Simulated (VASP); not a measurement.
A run of VASP 6.6.1 is set up as follows.

The input POSCAR:

```
K
1.0
   -2.6492160726      2.6492160726      2.6492160726
    2.6492160726     -2.6492160726      2.6492160726
    2.6492160726      2.6492160726     -2.6492160726
K
1
Direct
    0.0000000000      0.0000000000      0.0000000000
```

INCAR.step1

```
SYSTEM = K
  ALGO = Normal
  EDIFF = 1E-5
  ENCUT = 550
  GGA = PE
  GGA_COMPAT = .False.
  ISMEAR = 0
  LASPH = .True.
  LCHARG = .False.
  LREAL = .False.
  LWAVE = .True.
  NBANDS = 10
  NELM = 120
  PREC = Accurate
  SIGMA = 0.05
```

INCAR.step2

```
SYSTEM = K
  ALGO = Normal
  EDIFF = 1E-6
  ENCUT = 550
  GGA_COMPAT = .False.
  ISIF = 2
  ISMEAR = 0
  ISTART = 1
  LASPH = .True.
  LCHARG = .False.
  LMIXTAU = .True.
  LREAL = .False.
  LWAVE = .False.
  METAGGA = R2SCAN
  NBANDS = 10
  NELM = 120
  PREC = Accurate
  SIGMA = 0.05
```

File KPOINTS:

```
k-points
0
Gamma
  12 12 12
  0 0 0
```

Potentials or basis: VASP PAW PBE potentials, release 64 (K_sv).

Command:

```sh
$ cat potpaw_PBE.64/K_sv/POTCAR > POTCAR
$ cp INCAR.step1 INCAR
$ mpirun -np 1 vasp_std > vasp.out
$ cp INCAR.step2 INCAR
$ mpirun -np 1 vasp_std > vasp.out
```

Task: Predict the band gap on the k mesh.

Result: Zero (an odd number of electrons rules out a gap without spin polarisation).

Task: Predict the pressure.

Result: 0.1 GPa.

Caveat: the PAW data sets were made with another functional, which shifts forces and pressure a little.

The r2SCAN single point behind this took 2.7 min of wall time on one MPI rank of Intel Xeon 8481C. The host was shared with other jobs.
